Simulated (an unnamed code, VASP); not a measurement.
## RbCl: VASP beside the unnamed code

```xyz
2
Lattice="0.0000 3.2469 3.2469 3.2469 0.0000 3.2469 3.2469 3.2469 0.0000" Properties=species:S:1:pos:R:3 pbc="T T T"
Rb    0.0000    0.0000    0.0000
Cl    3.2469    3.2469    3.2469
```

Alike in both runs: task single point; functional PBE; k mesh 6 × 6 × 6; occupations gaussian, width 0.1 eV; no spin polarisation.

|  | VASP | unnamed code |
| --- | --- | --- |
| version | VASP 6.6.1 | unnamed code |
| potentials or method | VASP PAW PBE potentials, release 64 (Rb_sv, Cl) | scalar-relativistic, plane waves, PAW |
| plane-wave cutoff (eV) | 500 | 420 |
| valence electrons in the cell | 16 | 16 |

```csv
,VASP,unnamed code,unnamed code less VASP
gap on the k mesh at the Fermi level (eV),5.13,5.13,+0.004
least direct gap on the mesh (eV),5.13,5.13,+0.004
pressure (GPa),1.7,1.7,0.00
```

The functional is the same, so the differences come from potentials, cutoffs and numerics.

How long it took:

- unnamed code: 3.9 s of wall time on 1 thread (processor not recorded), started by `dft run input.yaml --threads 1 --pin off --max-ram 1331MiB --backend cpu --events-out ev --progress --plain --runs-dir out`.

Each time is that of a single run on a shared host, so it is rough. A run may also have computed things that aren't shown. The unnamed code was a development build.
